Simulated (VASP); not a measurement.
# Mn in VASP: a series of runs

The runs below take Mn through single point, with RPBE.

All numbers are computed with VASP 6.6.1; they aren't measurements. Logs are shortened: lines on timing, memory, paths and dates and some standing lists are left out, and cuts for length are marked.

## Step 1: The cell of the first run

The typed cell holds 2 atoms: a = 2.396 Å, b = 2.396 Å, c = 3.873 Å, α = 90.01°, β = 90.01°, γ = 119.99°.

This isn't the form of Mn at room conditions, which is a 58-atom cubic cell.

## Step 2: Single point, RPBE (9.63 Å³/atom)

Input file INCAR:

```
SYSTEM = Mn
  PREC = Accurate
  ENCUT = 520
  EDIFF = 1E-7
  ISMEAR = -1
  SIGMA = 0.1
  LREAL = .False.
  LASPH = .True.
  NELM = 100
  ALGO = Normal
  ISIF = 2
  LWAVE = .False.
  LCHARG = .False.
  GGA = RP
  NBANDS = 20
```

Input file KPOINTS:

```
regular mesh
0
Gamma
  16 16 9
  0 0 0
```

Input file POSCAR:

```
Mn
1.0
   -1.3238709194      1.6104983788      1.1808197859
    1.6104983788     -1.3238709194      1.1808197859
    2.6989364981      2.6989364981     -0.6558610691
Mn
2
Direct
    0.0417013390      0.9582986610      1.0000000000
    0.7082986610      0.2917013390      0.5000000000
```

Potentials or basis: VASP PAW PBE potentials, release 64 (Mn_pv).

Started as:

```bash
$ cat potpaw_PBE.64/Mn_pv/POTCAR > POTCAR
$ mpirun -np 1 vasp_std > vasp.out
```

OUTCAR:

```text
SYSTEM = Mn
   PREC = Accurate
   ENCUT = 520
   EDIFF = 1E-7
   ISMEAR = -1
   LREAL = .False.
   LASPH = .True.
   NELM = 100
   ISIF = 2
   GGA = RP

 ion  position               nearest neighbor table
   1  0.042  0.958  0.000-   2 2.38   2 2.38   2 2.38   2 2.38   2 2.38   2 2.38
   2  0.708  0.292  0.500-   1 2.38   1 2.38   1 2.38   1 2.38   1 2.38   1 2.38

  LATTYP: Found a base centered monoclinic cell.
 ALAT       =     2.3961744653
 B/A-ratio  =     1.7318542196
 C/A-ratio  =     1.6162477816
 COS(beta)  =    -0.0001862978

  Lattice vectors:

 A1 = (  -1.3238709194,   1.6104983788,   1.1808197859)
 A2 = (   1.6104983788,  -1.3238709194,   1.1808197859)
 A3 = (   2.6989364981,   2.6989364981,  -0.6558610691)

Analysis of symmetry for initial positions (statically):
=====================================================================
 Subroutine PRICEL returns:
 Original cell was already a primitive cell.

 Routine SETGRP: Setting up the symmetry group for a
 base centered monoclinic supercell.

 Subroutine GETGRP returns: Found  4 space group operations
 (whereof  2 operations were pure point group operations)
 out of a pool of  4 trial point group operations.

The static configuration has the point symmetry C_2 .
 The point group associated with its full space group is C_2h.

Analysis of symmetry for dynamics (positions and initial velocities):
=====================================================================
 Subroutine PRICEL returns:
 Original cell was already a primitive cell.

 Routine SETGRP: Setting up the symmetry group for a
 base centered monoclinic supercell.

 Subroutine GETGRP returns: Found  4 space group operations
 (whereof  2 operations were pure point group operations)
 out of a pool of  4 trial point group operations.

The dynamic configuration has the point symmetry C_2 .
 The point group associated with its full space group is C_2h.

 Subroutine INISYM returns: Found  4 space group operations
 (whereof  2 operations are pure point group operations),
 and found     1 'primitive' translations

----------------------------------------------------------------------------------------

                                     Primitive cell

  volume of cell :      19.2550

  direct lattice vectors                    reciprocal lattice vectors
    -1.323870919  1.610498379  1.180819786    -0.120419454  0.220369281  0.411303929
     1.610498379 -1.323870919  1.180819786     0.220369281 -0.120419454  0.411303929
     2.698936498  2.698936498 -0.655861069     0.179950813  0.179950813 -0.043680539

  length of vectors
     2.395970494  2.395970494  3.872811664     0.481907031  0.481907031  0.258210340

  position of ions in fractional coordinates (direct lattice)
     0.041701339  0.958298661  0.000000000
     0.708298661  0.291701339  0.500000000

  ion indices of the primitive-cell ions
   primitive index   ion index
                 1           1
                 2           2

----------------------------------------------------------------------------------------

 KPOINTS: regular mesh

Automatic generation of k-mesh.
 Grid dimensions read from file:
 generate k-points for:   16   16    9

 Generating k-lattice:

  Cartesian coordinates                     Fractional coordinates (reciprocal lattice)
    -0.007526216  0.013773080  0.025706496     0.062500000 -0.000000000  0.000000000
     0.013773080 -0.007526216  0.025706496    -0.000000000  0.062500000  0.000000000
     0.019994535  0.019994535 -0.004853393     0.000000000  0.000000000  0.111111111

  Length of vectors
     0.030119189  0.030119189  0.028690038

  Shift w.r.t. Gamma in fractional coordinates (k-lattice)
     0.000000000  0.000000000  0.000000000

 Subroutine IBZKPT returns following result:
 ===========================================

 Found    617 irreducible k-points:

 Following reciprocal coordinates:
            Coordinates               Weight
  0.000000  0.000000  0.000000      1.000000
  0.062500 -0.000000 -0.000000      4.000000
  0.125000 -0.000000 -0.000000      4.000000
  0.187500 -0.000000  0.000000      4.000000
  0.250000 -0.000000 -0.000000      4.000000
  0.312500  0.000000  0.000000      4.000000
[... 16 lines left out ...]
 -0.125000  0.062500 -0.000000      4.000000
 -0.062500  0.062500  0.000000      2.000000
 [... further k-points ...]
   k-points           NKPTS =    617   k-points in BZ     NKDIM =    617   number of bands    NBANDS=     20
   number of dos      NEDOS =    301   number of ions     NIONS =      2
   total plane-waves  NPLWV =   9720
   dimension x,y,z NGX =    18 NGY =   18 NGZ =   30
   dimension x,y,z NGXF=    36 NGYF=   36 NGZF=   60
   ions per type =               2
   NGX,Y,Z   is equivalent  to a cutoff of  12.49, 12.49, 12.88 a.u.
   NGXF,Y,Z  is equivalent  to a cutoff of  24.98, 24.98, 25.76 a.u.
 SYSTEM =  Mn
   PREC   = accura    normal or accurate (medium, high low for compatibility)
   ISTART =      0    job   : 0-new  1-cont  2-samecut
   ICHARG =      2    charge: 1-file 2-atom 10-const
   ISPIN  =      1    spin polarized calculation?
   LNONCOLLINEAR =      F non collinear calculations
   LSORBIT =      F    spin-orbit coupling
   LASPH  =      T    aspherical Exc in radial PAW
   ENCUT  =  520.0 eV  38.22 Ry    6.18 a.u.   4.45  4.45  7.20*2*pi/ulx,y,z
   NELM   =    100;   NELMIN=  2; NELMDL= -5     # of ELM steps
   EDIFF  = 0.1E-06   stopping-criterion for ELM
   LREAL  =      F    real-space projection
   EDIFFG = 0.1E-05   stopping-criterion for IOM
   NSW    =      0    number of steps for IOM
   IBRION =     -1    ionic relax: 0-MD 1-quasi-New 2-CG
   NFREE  =      0    steps in history (QN), initial steepest desc. (CG)
   ISIF   =      2    stress and relaxation
   ISYM   =      2    0-nonsym 1-usesym 2-fastsym
   POTIM  = 0.5000    time-step for ionic-motion
   TEBEG  =    0.0;   TEEND  =   0.0 temperature during run
   PSTRESS=    0.0 pullay stress
   NELECT =      26.0000    total number of electrons
   NUPDOWN=      -1.0000    fix difference up-down
   EMIN   =  10.00;   EMAX   =-10.00  energy-range for DOS
   EFERMI =   0.00;   METHOD = LEGACY
   ISMEAR =    -1;   SIGMA  =   0.10  broadening in eV -4-tet -1-fermi 0-gaus
   EFERMI_NEDOS =   21; number of points for ismear=-14 and -15
   IALGO  =     38    algorithm
   IMIX   =      4    mixing-type and parameters
     AMIX     =   0.40;   BMIX     =  1.00
     AMIX_MAG =   1.60;   BMIX_MAG =  1.00
  volume/ion in A,a.u.               =       9.63        64.97
  Fermi-wavevector in a.u.,A,eV,Ry     =   1.809469  3.419400 44.547885  3.274177
  Thomas-Fermi vector in A             =   2.868332
   LORBIT       =      0    0 simple, 1 ext, 2 COOP (PROOUT), +10 PAW based schemes
   GGA     = RP    functional components
   LHFCALC =     F    Hartree Fock is set to
   AEXX    =    0.0000 exact exchange contribution
   IVDW    =     0    specifies the selected vdW correction
   LEPSILON=     F    determine dielectric tensor
   LRPA    =     F    only Hartree local field effects (RPA)
 non-spin polarized calculation
  energy-cutoff  :      520.00
  volume of cell :       19.26
 maximum number of plane-waves:       543
 NGX is ok and might be reduce to    18

 number of electron      25.9999990 magnetization

 Free energy of the ion-electron system (eV)
  ---------------------------------------------------
  ext. energy  EPLUGINS =         0.00000000
  ---------------------------------------------------
  free energy    TOTEN  =       -16.50469904 eV

  energy without entropy =      -16.42373433  energy(sigma->0) =      -16.46421669

 E-fermi :  12.1220     XC(G=0): -14.5769

 val. band max:       12.1169762399   @ k =  -0.0625  -0.4375   0.3333
 cond. band min:      12.1245236604   @ k =  -0.1875   0.2500   0.3333
 fundamental gap:      0.0075474205
 Fermi energy:        12.1220378164

 k-point     1 :       0.0000    0.0000    0.0000
  band No.  band energies     occupation
      1     -36.4304      2.00000
      2     -35.4945      2.00000
      3     -35.4942      2.00000
      4     -35.3491      2.00000
      5     -35.3491      2.00000
      6     -35.3292      2.00000
[... 12 lines left out ...]
     19      22.7678      0.00000
     20      33.5854      0.00000

 k-point     2 :       0.0625   -0.0000   -0.0000
  band No.  band energies     occupation
      1     -36.4165      2.00000
      2     -35.5250      2.00000
      3     -35.5041      2.00000
      4     -35.3809      2.00000
      5     -35.3534      2.00000
      6     -35.3344      2.00000
[... 12 lines left out ...]
     19      22.7619      0.00000
     20      33.4413      0.00000

 k-point     3 :       0.1250   -0.0000   -0.0000
  band No.  band energies     occupation
      1     -36.3758      2.00000
      2     -35.6122      2.00000
      3     -35.5315      2.00000
      4     -35.4703      2.00000
      5     -35.3660      2.00000
      6     -35.3499      2.00000
[... 12 lines left out ...]
     19      22.7492      0.00000
     20      32.5499      0.00000

 k-point     4 :       0.1875   -0.0000    0.0000
  band No.  band energies     occupation
      1     -36.3119      2.00000
      2     -35.7436      2.00000
      3     -35.6010      2.00000
      4     -35.5712      2.00000
      5     -35.3860      2.00000
      6     -35.3762      2.00000
[... 12 lines left out ...]
     19      22.7403      0.00000
     20      30.5221      0.00000

 k-point     5 :       0.2500   -0.0000   -0.0000
  band No.  band energies     occupation
      1     -36.2301      2.00000
      2     -35.8996      2.00000
      3     -35.7505      2.00000
      4     -35.6167      2.00000
      5     -35.4135      2.00000
      6     -35.4107      2.00000
[... 12 lines left out ...]
     19      22.7224      0.00000
     20      28.1316      0.00000
[... 353 lines left out ...]
      6     -35.3975      2.00000
[... 12 lines left out ...]
     19      22.7548      0.00000
     20      29.3505      0.00000

 k-point    22 :      -0.1875    0.0625   -0.0000
  band No.  band energies     occupation
      1     -36.3369      2.00000
      2     -35.6824      2.00000
      3     -35.5971      2.00000
      4     -35.5136      2.00000
      5     -35.3859      2.00000
      6     -35.3657      2.00000
[... 12 lines left out ...]
     19      22.7473      0.00000
     20      31.6069      0.00000

 k-point    23 :      -0.1250    0.0625   -0.0000
  band No.  band energies     occupation
      1     -36.3892      2.00000
      2     -35.5797      2.00000
      3     -35.5304      2.00000
      4     -35.4350      2.00000
      5     -35.3648      2.00000
      6     -35.3447      2.00000
[... 12 lines left out ...]
     19      22.7532      0.00000
     20      32.9898      0.00000

 k-point    24 :      -0.0625    0.0625    0.0000
  band No.  band energies     occupation
      1     -36.4165      2.00000
      2     -35.5248      2.00000
      3     -35.5043      2.00000
      4     -35.3809      2.00000
      5     -35.3534      2.00000
      6     -35.3344      2.00000
[... 12 lines left out ...]
     19      22.7619      0.00000
     20      33.4421      0.00000

 [... further k-points ...]
[... 5 lines left out ...]
  --------------------------------------------------------------------------------------
  -------------------------------------------------------------------------------------
  Total        5.3646177      5.3646177      5.3584804      0.0013743      0.0015884      0.0015884
  in kB      446.3800572    446.3800572    445.8693828      0.1143544      0.1321718      0.1321718
  external PRESSURE =     446.2098324 kB  Pullay stress =       0.0000000 kB

 VOLUME and BASIS-vectors are now :
 -----------------------------------------------------------------------------
  energy-cutoff  :      520.00
  volume of cell :       19.26
      direct lattice vectors                 reciprocal lattice vectors
    -1.323870919  1.610498379  1.180819786    -0.120419454  0.220369281  0.411303929
     1.610498379 -1.323870919  1.180819786     0.220369281 -0.120419454  0.411303929
     2.698936498  2.698936498 -0.655861069     0.179950813  0.179950813 -0.043680539

 POSITION                                       TOTAL-FORCE (eV/Angst)
 -----------------------------------------------------------------------------------
      1.48813     -1.20150      1.18082         0.000267     -0.000267      0.000000
      0.88156      2.10401      0.85289        -0.000267      0.000267     -0.000000
 -----------------------------------------------------------------------------------
    total drift:                                0.000000      0.000000      0.000000

  FREE ENERGIE OF THE ION-ELECTRON SYSTEM (eV)
  ---------------------------------------------------
  free  energy   TOTEN  =       -16.5046990418 eV

  energy  without entropy=      -16.4237343321  energy(sigma->0) =      -16.46421669
```

Run time: 2.7 min. Hardware: 1 thread of Intel Xeon Platinum 8375C at 2.90GHz (Ice Lake), shared host; peak memory 0.29 GiB.

Results:

- Free energy: -16.5047 eV
- Pressure: 44.6 GPa
- Band gap on the k mesh: zero (bands 13 and 14 overlap by 2.29 eV)

Caveat: the cell stands under pressure; the PAW data sets were made with another functional, which shifts forces and pressure a little; the run has no spin polarisation. Spin polarisation is off, so any magnetic state and its effect on volume and gap are missing.

## Step 3: Single point, RPBE (10.07 Å³/atom)

This run uses another cell than the first one, of 10.07 Å³/atom.

Input file INCAR:

```
PREC = Accurate
ENCUT = 520
EDIFF = 1E-7
ISMEAR = -1
SIGMA = 0.1
LREAL = False
LASPH = True
NELM = 60
ALGO = Normal
ISIF = 2
LWAVE = False
LCHARG = True
GGA = RP
LELF = True
LVHAR = True
NBANDS = 20
```

Input file KPOINTS:

```
regular mesh
0
Gamma
  16 16 9
```

Input file POSCAR:

```
Mn
1.0
   -1.3436331004      1.6345392124      1.1984465605
    1.6345392124     -1.3436331004      1.1984465605
    2.7392250722      2.7392250722     -0.6656514836
Mn
2
Direct
    0.0417013390      0.9582986610      1.0000000000
    0.7082986610      0.2917013390      0.5000000000
```

Potentials or basis: VASP PAW PBE potentials, release 64 (Mn_pv).

Started as:

```bash
$ cat potpaw_PBE.64/Mn_pv/POTCAR > POTCAR
$ mpirun -np 1 vasp_std > vasp.out
```

OUTCAR:

```text
PREC = Accurate
   ENCUT = 520
   EDIFF = 1E-7
   ISMEAR = -1
   LREAL = False
   LASPH = True
   NELM = 60
   ISIF = 2
   GGA = RP

 ion  position               nearest neighbor table
   1  0.042  0.958  0.000-   2 2.42   2 2.42   2 2.42   2 2.42   2 2.42   2 2.42
   2  0.708  0.292  0.500-   1 2.42   1 2.42   1 2.42   1 2.42   1 2.42   1 2.42

  LATTYP: Found a base centered monoclinic cell.
 ALAT       =     2.4319435367
 B/A-ratio  =     1.7318542196
 C/A-ratio  =     1.6162477817
 COS(beta)  =    -0.0001862978

  Lattice vectors:

 A1 = (  -1.3436331004,   1.6345392124,   1.1984465605)
 A2 = (   1.6345392124,  -1.3436331004,   1.1984465605)
 A3 = (   2.7392250722,   2.7392250722,  -0.6656514836)

Analysis of symmetry for initial positions (statically):
=====================================================================
 Subroutine PRICEL returns:
 Original cell was already a primitive cell.

 Routine SETGRP: Setting up the symmetry group for a
 base centered monoclinic supercell.

 Subroutine GETGRP returns: Found  4 space group operations
 (whereof  2 operations were pure point group operations)
[... 154 lines left out ...]

 number of electron      25.9999981 magnetization

 Free energy of the ion-electron system (eV)
  ---------------------------------------------------
  ext. energy  EPLUGINS =         0.00000000
  ---------------------------------------------------
  free energy    TOTEN  =       -16.69747215 eV

  energy without entropy =      -16.61142425  energy(sigma->0) =      -16.65444820

 E-fermi :  11.4442     XC(G=0): -14.2987

 val. band max:       11.4386997831   @ k =  -0.1250   0.0000   0.1111
 cond. band min:      11.4510257069   @ k =  -0.1875   0.2500   0.3333
 fundamental gap:      0.0123259239
 Fermi energy:        11.4441608652

 k-point     1 :       0.0000    0.0000    0.0000
  band No.  band energies     occupation
      1     -37.0124      2.00000
      2     -36.2028      2.00000
      3     -36.2026      2.00000
      4     -36.0753      2.00000
      5     -36.0753      2.00000
      6     -36.0569      2.00000
[... 541 lines left out ...]
     19      21.5219      0.00000
     20      32.4084      0.00000

 [... further k-points ...]
[... 5 lines left out ...]
  --------------------------------------------------------------------------------------
  -------------------------------------------------------------------------------------
  Total        3.3172154      3.3172154      3.3105268      0.0029350      0.0011067      0.0011067
  in kB      264.0185959    264.0185959    263.4862502      0.2335988      0.0880821      0.0880801
  external PRESSURE =     263.8411473 kB  Pullay stress =       0.0000000 kB

 VOLUME and BASIS-vectors are now :
 -----------------------------------------------------------------------------
  energy-cutoff  :      520.00
  volume of cell :       20.13
      direct lattice vectors                 reciprocal lattice vectors
    -1.343633100  1.634539212  1.198446561    -0.118648322  0.217128085  0.405254463
     1.634539212 -1.343633100  1.198446561     0.217128085 -0.118648322  0.405254463
     2.739225072  2.739225072 -0.665651484     0.177304093  0.177304093 -0.043038085

 POSITION                                       TOTAL-FORCE (eV/Angst)
 -----------------------------------------------------------------------------------
      1.51035     -1.21944      1.19845         0.000253     -0.000253      0.000000
      0.89472      2.13541      0.86562        -0.000253      0.000253     -0.000000
 -----------------------------------------------------------------------------------
    total drift:                                0.000000      0.000000      0.000000

  FREE ENERGIE OF THE ION-ELECTRON SYSTEM (eV)
  ---------------------------------------------------
  free  energy   TOTEN  =       -16.6974721528 eV

  energy  without entropy=      -16.6114242542  energy(sigma->0) =      -16.65444820
```

OSZICAR:

```text
N       E                     dE             d eps       ncg     rms          rms(c)
DAV:   1     0.242032328497E+03    0.24203E+03   -0.14472E+04 24760   0.185E+03
DAV:   2    -0.107015629452E+02   -0.25273E+03   -0.24473E+03 24728   0.459E+02
DAV:   3    -0.196358773602E+02   -0.89343E+01   -0.88624E+01 26528   0.102E+02
DAV:   4    -0.197246383115E+02   -0.88761E-01   -0.88752E-01 26712   0.100E+01
DAV:   5    -0.197264532384E+02   -0.18149E-02   -0.18149E-02 26788   0.146E+00    0.194E+01
DAV:   6    -0.167828119081E+02    0.29436E+01   -0.13059E+01 25716   0.489E+01    0.207E+00
DAV:   7    -0.167174599973E+02    0.65352E-01   -0.37262E-01 26036   0.812E+00    0.102E+00
DAV:   8    -0.166977961051E+02    0.19664E-01   -0.57202E-03 26640   0.880E-01    0.194E-01
DAV:   9    -0.166974996670E+02    0.29644E-03   -0.93640E-04 26568   0.339E-01    0.473E-02
DAV:  10    -0.166974750550E+02    0.24612E-04   -0.16919E-05 26820   0.479E-02    0.647E-03
DAV:  11    -0.166974740730E+02    0.98194E-06   -0.11581E-06 26672   0.143E-02    0.348E-03
DAV:  12    -0.166974717014E+02    0.23716E-05   -0.51054E-08 14168   0.284E-03    0.464E-04
DAV:  13    -0.166974720079E+02   -0.30649E-06   -0.49586E-09 12856   0.935E-04    0.209E-04
DAV:  14    -0.166974721149E+02   -0.10700E-06   -0.15862E-09 12644   0.544E-04    0.181E-05
DAV:  15    -0.166974721528E+02   -0.37863E-07   -0.33269E-10 12528   0.245E-04
   1 F= -.16697472E+02 E0= -.16654448E+02  d E =-.860479E-01
```

Wall time 2.7 min (1 thread of Intel Xeon Platinum 8375C at 2.90GHz (Ice Lake), shared host); peak memory 0.29 GiB.

Results:

```yaml
Free_energy: -16.6975 eV
Pressure: 26.4 GPa
Band_gap_on_the_k_mesh: zero (bands 13 and 14 overlap by 2.15 eV)
```

Levels at points of the mesh, in eV from the Fermi level:
| k point | band 10 | band 11 | band 12 | band 13 | band 14 | band 15 | band 16 | band 17 |
| --- | --- | --- | --- | --- | --- | --- | --- | --- |
| (0.00, 0.00, 0.00) | -1.05 | -1.05 | -0.53 | -0.53 | 0.04 | 0.04 | 0.84 | 1.76 |
| (0.50, 0.00, 0.00) | -1.41 | -1.28 | -1.01 | -0.44 | 1.98 | 2.15 | 2.22 | 3.89 |
| (0.50, 0.50, 0.00) | -1.40 | -1.28 | -1.00 | -0.44 | 1.98 | 2.15 | 2.22 | 3.89 |

Caveat: the cell stands under pressure; the PAW data sets were made with another functional, which shifts forces and pressure a little; the run has no spin polarisation.

(Part 1 of 2 ends here.)
